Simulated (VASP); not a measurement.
# Cl4Ti in VASP: single point with PBE+D3(BJ)

Aim: the single point of Cl4Ti with PBE+D3(BJ).

All numbers are computed with VASP 6.6.1; they aren't measurements. Logs are shortened: lines on timing, memory, paths and dates and some standing lists are left out, and cuts for length are marked.

### Step 1. The cell of the first run

The cell holds a molecule in a box, 5 atoms: a = 15.000 Å, b = 15.500 Å, c = 16.000 Å, α = 90.00°, β = 90.00°, γ = 90.00°.

### Step 2. Single point, PBE+D3(BJ)

Input file INCAR:

```
SYSTEM = TiCl4
  ALGO = Normal
  EDIFF = 1E-6
  ENCUT = 400
  GGA = PE
  GGA_COMPAT = .False.
  ISIF = 2
  ISMEAR = 0
  ISYM = 0
  IVDW = 12
  LASPH = .True.
  LCHARG = .False.
  LREAL = .False.
  LWAVE = .False.
  NBANDS = 28
  NELM = 120
  NELMDL = -8
  PREC = Accurate
  SIGMA = 0.005
```

Input file KPOINTS:

```
k-points
0
Gamma
  1 1 1
  0 0 0
```

Input file POSCAR:

```
TiCl4
1.0
   15.0000000000      0.0000000000      0.0000000000
    0.0000000000     15.5000000000      0.0000000000
    0.0000000000      0.0000000000     16.0000000000
Cl Ti
4 1
Direct
    0.5009685885      0.4984040570      0.3636733070
    0.6367773037      0.4999578543      0.5463042681
    0.4316484386      0.6157213178      0.5437507367
    0.4306091007      0.3859159762      0.5462734276
    0.4999965684      0.5000007947      0.4999982606
```

Potentials or basis: VASP PAW PBE potentials, release 64 (Cl, Ti_sv).

Started as:

```
$ cat potpaw_PBE.64/Cl/POTCAR potpaw_PBE.64/Ti_sv/POTCAR > POTCAR
$ mpirun -np 1 vasp_gam > vasp.out
```

OUTCAR:

```text
SYSTEM = TiCl4
   EDIFF = 1E-6
   ENCUT = 400
   GGA = PE
   ISIF = 2
   ISMEAR = 0
   ISYM = 0
   IVDW = 12
   LASPH = .True.
   LREAL = .False.
   NELM = 120
   NELMDL = -8
   PREC = Accurate
 IVDW          = 12

 ion  position               nearest neighbor table
   1  0.501  0.498  0.364-   5 2.18
   2  0.637  0.500  0.546-   5 2.18
   3  0.432  0.616  0.544-   5 2.18
   4  0.431  0.386  0.546-   5 2.18
   5  0.500  0.500  0.500-   3 2.18   4 2.18   2 2.18   1 2.18

IMPORTANT INFORMATION: All symmetrisations will be switched off!
NOSYMM: (Re-)initialisation of all symmetry stuff for point group C_1.

----------------------------------------------------------------------------------------

                                     Primitive cell

  volume of cell :    3720.0000

  direct lattice vectors                    reciprocal lattice vectors
    15.000000000  0.000000000  0.000000000     0.066666667  0.000000000  0.000000000
     0.000000000 15.500000000  0.000000000     0.000000000  0.064516129  0.000000000
     0.000000000  0.000000000 16.000000000     0.000000000  0.000000000  0.062500000

  length of vectors
    15.000000000 15.500000000 16.000000000     0.066666667  0.064516129  0.062500000

  position of ions in fractional coordinates (direct lattice)
     0.500968589  0.498404057  0.363673307
     0.636777304  0.499957854  0.546304268
     0.431648439  0.615721318  0.543750737
     0.430609101  0.385915976  0.546273428
     0.499996568  0.500000795  0.499998261

  ion indices of the primitive-cell ions
   primitive index   ion index
                 1           1
                 2           2
                 3           3
                 4           4
                 5           5

----------------------------------------------------------------------------------------

 KPOINTS: k-points

Automatic generation of k-mesh.
 Grid dimensions read from file:
 generate k-points for:    1    1    1

 Generating k-lattice:

  Cartesian coordinates                     Fractional coordinates (reciprocal lattice)
     0.066666667  0.000000000  0.000000000     1.000000000  0.000000000  0.000000000
     0.000000000  0.064516129  0.000000000     0.000000000  1.000000000  0.000000000
     0.000000000  0.000000000  0.062500000     0.000000000  0.000000000  1.000000000

  Length of vectors
     0.066666667  0.064516129  0.062500000

  Shift w.r.t. Gamma in fractional coordinates (k-lattice)
     0.000000000  0.000000000  0.000000000

 Subroutine IBZKPT returns following result:
 ===========================================

 Found      1 irreducible k-points:

 Following reciprocal coordinates:
            Coordinates               Weight
  0.000000  0.000000  0.000000      1.000000
   k-points           NKPTS =      1   k-points in BZ     NKDIM =      1   number of bands    NBANDS=     28
   number of dos      NEDOS =    301   number of ions     NIONS =      5
   total plane-waves  NPLWV = ******
   dimension x,y,z NGX =    98 NGY =  108 NGZ =  108
   dimension x,y,z NGXF=   196 NGYF=  216 NGZF=  216
   ions per type =               4   1
   NGX,Y,Z   is equivalent  to a cutoff of  10.86, 11.58, 11.22 a.u.
   NGXF,Y,Z  is equivalent  to a cutoff of  21.72, 23.17, 22.44 a.u.
 SYSTEM =  TiCl4
   PREC   = accura    normal or accurate (medium, high low for compatibility)
   ISTART =      0    job   : 0-new  1-cont  2-samecut
   ICHARG =      2    charge: 1-file 2-atom 10-const
   ISPIN  =      1    spin polarized calculation?
   LNONCOLLINEAR =      F non collinear calculations
   LSORBIT =      F    spin-orbit coupling
   LASPH  =      T    aspherical Exc in radial PAW
   ENCUT  =  400.0 eV  29.40 Ry    5.42 a.u.  24.46 25.28 26.09*2*pi/ulx,y,z
   NELM   =    120;   NELMIN=  2; NELMDL= -8     # of ELM steps
   EDIFF  = 0.1E-05   stopping-criterion for ELM
   LREAL  =      F    real-space projection
   EDIFFG = 0.1E-04   stopping-criterion for IOM
   NSW    =      0    number of steps for IOM
   IBRION =     -1    ionic relax: 0-MD 1-quasi-New 2-CG
   NFREE  =      0    steps in history (QN), initial steepest desc. (CG)
   ISIF   =      2    stress and relaxation
   ISYM   =      0    0-nonsym 1-usesym 2-fastsym
   POTIM  = 0.5000    time-step for ionic-motion
   TEBEG  =    0.0;   TEEND  =   0.0 temperature during run
   PSTRESS=    0.0 pullay stress
   NELECT =      40.0000    total number of electrons
   NUPDOWN=      -1.0000    fix difference up-down
   EMIN   =  10.00;   EMAX   =-10.00  energy-range for DOS
   EFERMI =   0.00;   METHOD = LEGACY
   ISMEAR =     0;   SIGMA  =   0.01  broadening in eV -4-tet -1-fermi 0-gaus
   EFERMI_NEDOS =   21; number of points for ismear=-14 and -15
   IALGO  =     38    algorithm
   IMIX   =      4    mixing-type and parameters
     AMIX     =   0.40;   BMIX     =  1.00
     AMIX_MAG =   1.60;   BMIX_MAG =  1.00
  volume/ion in A,a.u.               =     744.00      5020.76
  Fermi-wavevector in a.u.,A,eV,Ry     =   0.361338  0.682830  1.776448  0.130565
  Thomas-Fermi vector in A             =   1.281772
   LORBIT       =      0    0 simple, 1 ext, 2 COOP (PROOUT), +10 PAW based schemes
   GGA     = PE    functional components
   LHFCALC =     F    Hartree Fock is set to
   AEXX    =    0.0000 exact exchange contribution
   IVDW    =    12    specifies the selected vdW correction
   LEPSILON=     F    determine dielectric tensor
   LRPA    =     F    only Hartree local field effects (RPA)
 non-spin polarized calculation
 Gauss-broadening in eV      SIGMA  =   0.01
  energy-cutoff  :      400.00
  volume of cell :     3720.00
 maximum number of plane-waves:     33758
 NGX is ok and might be reduce to    98

 number of electron      40.0000001 magnetization

 Free energy of the ion-electron system (eV)
  ---------------------------------------------------
  ext. energy  EPLUGINS =         0.00000000
  ---------------------------------------------------
  free energy    TOTEN  =       -23.16424325 eV

  energy without entropy =      -23.16424325  energy(sigma->0) =      -23.16424325

 E-fermi :  -7.8345     XC(G=0):  -0.5475

 val. band max:       -8.0031255776   @ k =   0.0000   0.0000   0.0000
 cond. band min:      -4.3484046345   @ k =   0.0000   0.0000   0.0000
 fundamental gap:      3.6547209430
 Fermi energy:        -7.8345382065

 k-point     1 :       0.0000    0.0000    0.0000
  band No.  band energies     occupation
      1     -63.6978      2.00000
      2     -39.9655      2.00000
      3     -39.9655      2.00000
      4     -39.9655      2.00000
      5     -20.7276      2.00000
      6     -20.4492      2.00000
      7     -20.4491      2.00000
      8     -20.4491      2.00000
      9      -9.8750      2.00000
     10      -9.5016      2.00000
     11      -9.5015      2.00000
     12      -9.5015      2.00000
     13      -9.1472      2.00000
     14      -9.1472      2.00000
     15      -8.7976      2.00000
     16      -8.7976      2.00000
     17      -8.7976      2.00000
     18      -8.0032      2.00000
     19      -8.0032      2.00000
     20      -8.0031      2.00000
     21      -4.3484      0.00000
     22      -4.3484      0.00000
     23      -3.5597      0.00000
     24      -3.5596      0.00000
     25      -3.5595      0.00000
     26      -0.5719      0.00000
     27       0.3551      0.00000
     28       0.4207      0.00000

------------------------ aborting loop because EDIFF is reached ----------------------------------------

 Edisp (eV)   -0.22760

 E8    (eV) :    -0.0987

  FORCE on cell =-STRESS in cart. coord.  units (eV):
  Direction    XX          YY          ZZ          XY          YZ          ZX
  --------------------------------------------------------------------------------------
  -------------------------------------------------------------------------------------
  Total      -0.14545    -0.14690    -0.14853    -0.00008     0.00019    -0.00005
  in kB      -0.06264    -0.06327    -0.06397    -0.00003     0.00008    -0.00002
  external pressure =       -0.06 kB  Pullay stress =        0.00 kB

 VOLUME and BASIS-vectors are now :
 -----------------------------------------------------------------------------
  energy-cutoff  :      400.00
  volume of cell :     3720.00
      direct lattice vectors                 reciprocal lattice vectors
    15.000000000  0.000000000  0.000000000     0.066666667  0.000000000  0.000000000
     0.000000000 15.500000000  0.000000000     0.000000000  0.064516129  0.000000000
     0.000000000  0.000000000 16.000000000     0.000000000  0.000000000  0.062500000

 POSITION                                       TOTAL-FORCE (eV/Angst)
 -----------------------------------------------------------------------------------
      7.51453      7.72526      5.81877         0.000425     -0.000055      0.000665
      9.55166      7.74935      8.74087        -0.000696      0.000005     -0.000275
      6.47473      9.54368      8.70001        -0.000296     -0.000374     -0.000225
      6.45914      5.98170      8.74037         0.000214      0.000647     -0.000282
      7.49995      7.75001      7.99997         0.000352     -0.000223      0.000118
 -----------------------------------------------------------------------------------
    total drift:                                0.000337      0.000259      0.000319

  FREE ENERGIE OF THE ION-ELECTRON SYSTEM (eV)
  ---------------------------------------------------
  free  energy   TOTEN  =       -23.3918465957 eV

  energy  without entropy=      -23.3918465957  energy(sigma->0) =      -23.39184660
```

Wall time 5.1 min (1 thread of Intel Xeon 8481C, shared host); peak memory 1.6 GiB.

What came out:

```yaml
Free_energy: -23.3918 eV
Gap_between_the_frontier_levels: 3.65 eV
Dispersion_energy_per_atom: -0.046 eV
```
